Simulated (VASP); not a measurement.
Wanted: the native input for a VASP 6.6.1 run.

| Item | Value |
| --- | --- |
| Task | single point |
| Functional | PBEsol |
| Potentials or basis | VASP PAW PBE potentials, release 64 (Ge_d, H) |
| Cutoff | 520 eV |
| k mesh | 1 × 1 × 3 |
| Occupations | fermi-dirac, width 0.05 eV |
| Spin | no spin polarisation |
| Dipole correction | no |
| Further INCAR settings | LREAL = Auto; ALGO = Normal; EDIFF = 1e-07; NBANDS = 231 |

The structure of Ge13H15 lies in POSCAR:

```
Ge13H15
1.0
   13.7178720000    -13.7178720000      0.0000000000
    7.9200170000      7.9200170000    -15.8400340000
    5.6755920000      5.6755920000      5.6755920000
Ge H
26 30
Direct
    0.4997390000      0.6187840000      0.9993680000
    0.4999830000      0.3826430000      0.3349240000
    0.2915900000      0.5071650000      0.6691920000
    0.7080640000      0.5073170000      0.6689310000
    0.4997510000      0.6173640000      0.2482690000
    0.5000150000      0.3812020000      0.5838220000
    0.2917050000      0.4927500000      0.9142210000
    0.7080310000      0.4929720000      0.9139650000
    0.4998690000      0.4999850000      0.6671300000
    0.4998700000      0.4999980000      0.9160490000
    0.3970540000      0.4405020000      0.9993380000
    0.6014570000      0.5587660000      0.3348970000
    0.5979370000      0.3161830000      0.6690390000
    0.3898450000      0.6766730000      0.6687970000
    0.3982700000      0.4412400000      0.2482610000
    0.6026880000      0.5594810000      0.5838230000
    0.6103810000      0.3233330000      0.9140670000
    0.4018800000      0.6838670000      0.9139080000
    0.6027730000      0.4406510000      0.9992960000
    0.3981660000      0.5585960000      0.3349900000
    0.4021130000      0.3160970000      0.6688890000
    0.6104810000      0.6767340000      0.6692980000
    0.6015730000      0.4413950000      0.2482210000
    0.3969300000      0.5592910000      0.5838960000
    0.3897810000      0.3231970000      0.9139340000
    0.5976520000      0.6839200000      0.9142880000
    0.5000760000      0.3072320000      0.2825660000
    0.2786530000      0.4368600000      0.6007740000
    0.2313200000      0.5551690000      0.6292190000
    0.7210700000      0.4369890000      0.6006640000
    0.7682480000      0.5553710000      0.6286930000
    0.4996760000      0.6928000000      0.3005290000
    0.2315070000      0.4447380000      0.9546190000
    0.2789260000      0.5631650000      0.9823740000
    0.7682990000      0.4449790000      0.9540810000
    0.7207230000      0.5634470000      0.9819310000
    0.6667190000      0.5965430000      0.2825290000
    0.5866560000      0.2400010000      0.6287350000
    0.6652340000      0.3403660000      0.6006840000
    0.3184740000      0.7053460000      0.6278070000
    0.4447870000      0.7226100000      0.6008440000
    0.3330060000      0.4034210000      0.3005120000
    0.5559580000      0.2768710000      0.9822810000
    0.6822060000      0.2954100000      0.9540900000
    0.3344010000      0.6598160000      0.9817490000
    0.4133760000      0.7600270000      0.9541550000
    0.3328330000      0.5962530000      0.2826230000
    0.4134240000      0.2399240000      0.6285360000
    0.3348020000      0.3401810000      0.6004180000
    0.5564670000      0.7234610000      0.6006340000
    0.6823960000      0.7045150000      0.6296410000
    0.6668920000      0.4037040000      0.3005710000
    0.3181390000      0.2949890000      0.9543890000
    0.4444780000      0.2770120000      0.9819940000
    0.6650170000      0.6598980000      0.9826340000
    0.5859690000      0.7600960000      0.9542370000
```

These files were run (other wordings do the same):

INCAR

```
PREC = Accurate
ENCUT = 520
EDIFF = 1E-7
ISMEAR = -1
SIGMA = 0.05
LREAL = Auto
LASPH = True
NELM = 80
ALGO = Normal
ISIF = 2
LWAVE = False
LCHARG = True
GGA = PS
LELF = True
LVHAR = True
NBANDS = 231
NCORE = 2
```

KPOINTS

```
Automatic mesh
0
Gamma
  1 1 3
```

Potentials or basis: VASP PAW PBE potentials, release 64 (Ge_d, H).

Run with:

```console
$ cat potpaw_PBE.64/Ge_d/POTCAR potpaw_PBE.64/H/POTCAR > POTCAR
$ mpirun -np 4 vasp_std > vasp.out
```

It gave:

The largest force is 0.048 eV/Å and the band gap on the k mesh is 2.54 eV.

Caveat: the PAW data sets were made with another functional, which shifts forces and pressure a little.

Run time: 67 min on 4 MPI ranks on Intel(R) Xeon(R) Platinum 8259CL CPU @ 2.50GHz (Skylake/Cascade Lake), with other jobs on the host, peak memory 1 GiB a rank.
